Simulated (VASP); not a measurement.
## Co8Si16H2O: single point with PBE+D3(BJ)

The system is Co8Si16H2O, a slab with vacuum.

```
Si Co O H
1.0
     7.50131    0.00000    0.00000
    -3.75066    6.49633    0.00000
     0.00000    0.00000   23.61340
Si Co O H
16 8 1 2
Cartesian
  1.8753 3.2482 8.0000
  3.7507 0.0000 8.0000
  -1.8753 3.2482 8.0000
  0.0000 0.0000 8.0000
  3.7507 2.1654 9.5312
  1.8753 5.4136 9.5312
  0.0000 2.1654 9.5312
  -1.8753 5.4136 9.5312
  3.7434 4.3357 11.0325
  5.6291 1.0870 11.0275
  -0.0019 4.3262 11.0274
  1.8785 1.0812 11.0331
  -1.8761 3.2488 12.5673
  -0.0028 -0.0027 12.5624
  1.8766 3.2526 12.5622
  3.7514 -0.0007 12.5998
  1.8753 1.0827 8.7656
  0.0000 4.3309 8.7656
  5.6260 1.0827 8.7656
  3.7507 4.3309 8.7656
  3.7535 2.1645 11.8607
  1.8644 5.4202 11.8711
  0.0022 2.1644 11.8589
  -1.8726 5.4122 11.8615
  3.2045 0.3309 14.7520
  3.0808 1.3003 14.6484
  2.3010 -0.0443 14.6650
```

| Property | Result |
| --- | --- |
| Program | VASP 6.6.1 |
| Task | single point |
| Functional | PBE |
| Dispersion | D3(BJ) |
| Potentials or basis | VASP PAW PBE potentials, release 64 (Si, Co, O, H) |
| Cutoff | 520 eV |
| k mesh | 3 × 3 × 1 |
| Occupations | gaussian, width 0.1 eV |
| Spin | no spin polarisation |

```json
{
  "Largest force": "0.716 eV/Å",
  "Dispersion energy per atom": "-0.272 eV"
}
```

Forces in eV/Å, atoms in the order of the input:
```
Si   0.002 -0.003  0.316
Si  -0.001  0.000  0.260
Si  -0.008  0.005  0.313
Si   0.004  0.000  0.316
Si  -0.003 -0.016  0.379
Si  -0.024  0.015  0.427
Si   0.004 -0.002  0.363
Si   0.012  0.012  0.382
Si  -0.001  0.000  0.019
Si   0.003  0.000  0.018
Si   0.000 -0.003  0.018
Si  -0.001  0.000  0.020
Si   0.001  0.000 -0.001
Si  -0.001  0.000 -0.002
Si   0.000  0.000 -0.002
Si   0.009 -0.003 -0.016
Co  -0.006  0.003 -0.659
Co   0.011 -0.024 -0.715
Co   0.027  0.003 -0.715
Co  -0.018  0.011 -0.698
Co  -0.001 -0.003 -0.002
Co   0.001  0.000 -0.006
Co   0.000  0.000 -0.008
Co   0.000  0.000 -0.004
O    0.040 -0.015 -0.010
H    0.026  0.093  0.004
H   -0.076 -0.071  0.004
```

Levels at points of the mesh, in eV from the Fermi level:
| k point | band 69 | band 70 | band 71 | band 72 | band 73 | band 74 | band 75 | band 76 |
| --- | --- | --- | --- | --- | --- | --- | --- | --- |
| (0.00, 0.00, 0.00) | -0.85 | -0.39 | -0.36 | -0.22 | 0.95 | 0.96 | 0.97 | 0.97 |

It took 38 min on 1 thread of Intel(R) Xeon(R) Platinum 8259CL CPU @ 2.50GHz (Skylake/Cascade Lake) (shared host), peak memory 1.3 GiB.

Caveat: the run has no spin polarisation. Spin polarisation is off, so any magnetic state and its effect on volume and gap are missing.
